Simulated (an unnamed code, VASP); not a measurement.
One calculation of PtSe2, two programs

The input INCAR:

```
SYSTEM = PtSe2
PREC = Accurate
ENCUT = 600
EDIFF = 1E-7
ISMEAR = -1
SIGMA = 0.05
LREAL = .False.
LASPH = .True.
NELM = 60
ALGO = Normal
ISIF = 3
LWAVE = .False.
LCHARG = .False.
GGA = B5
ALDAX = 1.0
AGGAX = 1.0
AGGAC = 1.0
ALDAC = 0.0
IBRION = 2
NSW = 60
EDIFFG = -0.01
```

KPOINTS

```
regular mesh
0
Gamma
  8 8 5
  0 0 0
```

POSCAR

```
PtSe2
1.0
    3.7240000000      0.0000000000      0.0000000000
   -1.8620000000      3.2250786037      0.0000000000
    0.0000000000      0.0000000000      5.0620000000
Pt Se
1 2
Direct
    0.0000000000      0.0000000000      0.0000000000
    0.6666666667      0.3333333333      0.7500000000
    0.3333333333      0.6666666667      0.2500000000
```

File input.yaml:

```yaml
crystal:
  lattice:
    - [3.724, 0.0, 0.0]
    - [-1.862, 3.2250786037, 0.0]
    - [0.0, 0.0, 5.062]
  atoms:
    - { symbol: Pt, position: [0.0, 0.0, 0.0] }
    - { symbol: Se, position: [0.6666666667, 0.3333333333, 0.75] }
    - { symbol: Se, position: [0.3333333333, 0.6666666667, 0.25] }
hamiltonian:
  xc: blyp
  pseudopotentials: { kind: paw }
kpoints:
  mp_grid: { grid: [8, 8, 5] }
scf:
  occupations: { method: fermi_dirac, width: 0.05 }
output:
  forces: true
  stress: true
  write_density: true
  write_potential: true
  elf: true
  volumetric_format: npy
relax:
  f_tol: 0.01
  max_steps: 40
  cell: { stress_tol: 0.05 }
```

Alike in both runs: task relaxation of cell and atoms; functional BLYP; k mesh 8 × 8 × 5; occupations fermi-dirac, width 0.05 eV; no spin polarisation.

```csv
,VASP,unnamed code
version,VASP 6.6.1,unnamed code
potentials or method,"VASP PAW PBE potentials, release 64 (Pt, Se)",unnamed-code PAW
plane-wave cutoff (eV),600,420
valence electrons in the cell,22,50
```

|  | VASP | unnamed code | unnamed code less VASP |
| --- | --- | --- | --- |
| gap on the k mesh at the Fermi level, each at its own relaxed structure (eV) | 1.12 | 1.29 | +0.163 |
| relaxed volume (Å³/atom) | 32.44 | 38.49 | +6.058 |
| relaxed cell length with the largest relative difference (Å) | 7.676 | 9.137 | +1.4602 |

VASP's potentials were made for PBE, not for BLYP. One of these differences is far larger than is usual between the two programs; its cause wasn't traced. VASP's potentials hold 22 valence electrons a cell and the unnamed code's 50, so a difference there can come from the potentials and not from the codes.

Spin-orbit coupling is off throughout. Noted on VASP's run: the volume moved by over 15 %. Noted on the unnamed code's run: the volume moved by over 15 %; odd divisions of the mesh miss points on the zone boundary, where band edges often lie, so the gap on the mesh can be too wide; the plane-wave basis is chosen anew once the cell has moved, so the energies of steps on either side of that aren't comparable.

Run times:

|  | VASP | unnamed code |
| --- | --- | --- |
| wall time | not given | 28 s |
| run on | 1 core | 2 threads |
| processor | Intel Xeon 6975P-C (Granite Rapids) | AMD EPYC 9R45 (Zen 5) |
| launch command | `mpirun -np 1 vasp_std > vasp.out` | `dft run input.yaml --threads 2 --pin off --max-ram 5120MiB --backend cpu --events-out ev --progress --plain --runs-dir out` |

Each time is that of a single run on a shared host, so it is rough. The unnamed code's time covers its whole relaxation, of 34 steps. The unnamed code was a development build.
